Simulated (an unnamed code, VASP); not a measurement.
Ca in VASP and in the unnamed code

The input INCAR:

```
ALGO = Fast ; EDIFF = 1E-7
ENCUT = 520 ; GGA = PS
ISIF = 2 ; ISMEAR = 0
LASPH = T ; LCHARG = F
LREAL = F ; LWAVE = F
NBANDS = 11 ; NELM = 80
PREC = Accurate ; SIGMA = 0.1
```

File KPOINTS:

```
k-points
0
Gamma
  6 6 6
```

Contents of POSCAR:

```
Ca
1.0
    0.0000000000      2.7884079385      2.7884079385
    2.7884079385      0.0000000000      2.7884079385
    2.7884079385      2.7884079385      0.0000000000
Ca
1
Direct
    0.0000000000      0.0000000000      0.0000000000
```

Input for the unnamed code:

```yaml
crystal:
  lattice:
    - [0.0, 2.7884079385, 2.7884079385]
    - [2.7884079385, 0.0, 2.7884079385]
    - [2.7884079385, 2.7884079385, 0.0]
  atoms:
    - { symbol: Ca, position: [0.0, 0.0, 0.0] }
basis:
  ecutwfc: 420
kpoints:
  mp_grid: { grid: [6, 6, 6] }
hamiltonian:
  xc: pbesol
scf:
  occupations: { method: gaussian, width: 0.1 }
  lower_state_search: "off"
output:
  forces: true
  stress: true
  eigenvalues: true
```

Alike in both runs: task single point; functional PBEsol; k mesh 6 × 6 × 6; occupations gaussian, width 0.1 eV; no spin polarisation.

|  | VASP | unnamed code |
| --- | --- | --- |
| version | VASP 6.6.1 | unnamed code |
| potentials or method | VASP PAW PBE potentials, release 64 (Ca_sv) | scalar-relativistic, plane waves, PAW |
| plane-wave cutoff (eV) | 520 | 420 |
| valence electrons in the cell | 10 | 10 |

|  | VASP | unnamed code | unnamed code less VASP |
| --- | --- | --- | --- |
| gap on the k mesh at the Fermi level (eV) | none | none | - |
| pressure (GPa) | -1.1 | -1.1 | -0.01 |

VASP's potentials were made for PBE, not for PBEsol. A gap of «none» marks a metal or a gap that the smearing closes.
